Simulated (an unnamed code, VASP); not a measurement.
Two plane-wave programs on Zr

```
Zr
1.0
    -1.78912    1.78912    1.78912
     1.78912   -1.78912    1.78912
     1.78912    1.78912   -1.78912
Zr
1
Direct
  0.00000 0.00000 0.00000
```

Alike in both runs: task single point; functional LDA; k mesh 21 × 21 × 21; occupations fermi-dirac, width 0.1 eV; no spin polarisation.

```csv
,VASP,unnamed code
version,VASP 6.6.1,unnamed code
potentials or method,"VASP PAW LDA potentials, release 64 (Zr_sv), cutoff 520 eV","plane waves (420 eV) with PAW, scalar-relativistic"
valence electrons in the cell,12,12
```

```tsv
	VASP	unnamed code	unnamed code less VASP
pressure (GPa)	-6.7	-6.8	-0.08
```

LDA's correlation is that of Perdew and Zunger in VASP and of Perdew and Wang (1992) in the unnamed code.
